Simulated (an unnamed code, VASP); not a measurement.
**SiO2 in VASP and in the unnamed code**

Contents of INCAR:

```
  PREC = Accurate
  ENCUT = 520
  EDIFF = 1E-7
  ISMEAR = 0
  SIGMA = 0.05
  LREAL = False
  LASPH = True
  NELM = 100
  ALGO = Normal
  ISIF = 2
  LWAVE = False
  LCHARG = False
  NBANDS = 25
```

File KPOINTS:

```
Automatic mesh
0
Gamma
  6 6 8
```

POSCAR

```
SiO2
1.0
    4.2050000000      0.0000000000      0.0000000000
    0.0000000000      4.2050000000      0.0000000000
    0.0000000000      0.0000000000      2.5336000000
Si O
2 4
Direct
    0.5000000000      0.5000000000      0.5000000000
    0.0000000000      0.0000000000      0.0000000000
    0.6944252994      0.6944252994      0.0000000000
    0.1944252994      0.8055747006      0.5000000000
    0.3055747006      0.3055747006      0.0000000000
    0.8055747006      0.1944252994      0.5000000000
```

Input for the unnamed code:

```yaml
crystal:
  lattice:
    - [4.205, 0.0, 0.0]
    - [0.0, 4.205, 0.0]
    - [0.0, 0.0, 2.5336]
  atoms:
    - { symbol: Si, position: [0.5, 0.5, 0.5] }
    - { symbol: Si, position: [0.0, 0.0, 0.0] }
    - { symbol: O, position: [0.6944252994, 0.6944252994, 0.0] }
    - { symbol: O, position: [0.1944252994, 0.8055747006, 0.5] }
    - { symbol: O, position: [0.3055747006, 0.3055747006, 0.0] }
    - { symbol: O, position: [0.8055747006, 0.1944252994, 0.5] }
basis:
  ecutwfc: 520.0
kpoints:
  mp_grid: { grid: [6, 6, 8] }
hamiltonian:
  xc: lda
  pseudopotentials: { kind: paw, paw: { folder: soft_1 } }
scf:
  occupations: { method: gaussian, width: 0.05 }
output:
  forces: true
  stress: true
  eigenvalues: true
```

Alike in both runs: task single point; functional LDA; k mesh 6 × 6 × 8; occupations gaussian, width 0.05 eV; no spin polarisation.

|  | VASP | unnamed code |
| --- | --- | --- |
| version | VASP 6.6.1 | unnamed code |
| potentials or method | VASP PAW LDA potentials, release 64 (Si, O), cutoff 520 eV | scalar-relativistic, plane waves, PAW |
| valence electrons in the cell | 32 | 32 |

```tsv
	VASP	unnamed code	unnamed code less VASP
gap on the k mesh at the Fermi level (eV)	6.44	6.44	+0.004
least direct gap on the mesh (eV)	6.44	6.44	+0.004
pressure (GPa)	14.1	12.8	-1.27
traceless stress, the component that is largest in VASP (GPa)	24.62	23.65	-0.973
rms of the force components (eV/Å)	0.028	0.058	+0.0303
```

LDA's correlation is that of Perdew and Zunger in VASP and of Perdew and Wang (1992) in the unnamed code. Atom by atom the forces differ by 0.030 eV/Å (rms over components).

Cost of the runs:

|  | VASP | unnamed code |
| --- | --- | --- |
| wall time | not given | 3.7 s |
| run on | 1 core | 2 threads |
| processor | AMD EPYC 7R13 | Arm Neoverse N1 |
| launch command | `mpirun -np 1 vasp_std > vasp.out` | `dft run input.yaml --threads 2 --pin off --max-ram 4096MiB --backend cpu --events-out ev --progress --plain --runs-dir out` |

Each run was timed once on a shared host, so it is rough. A time includes anything else that the run computed. The unnamed code was a development build.
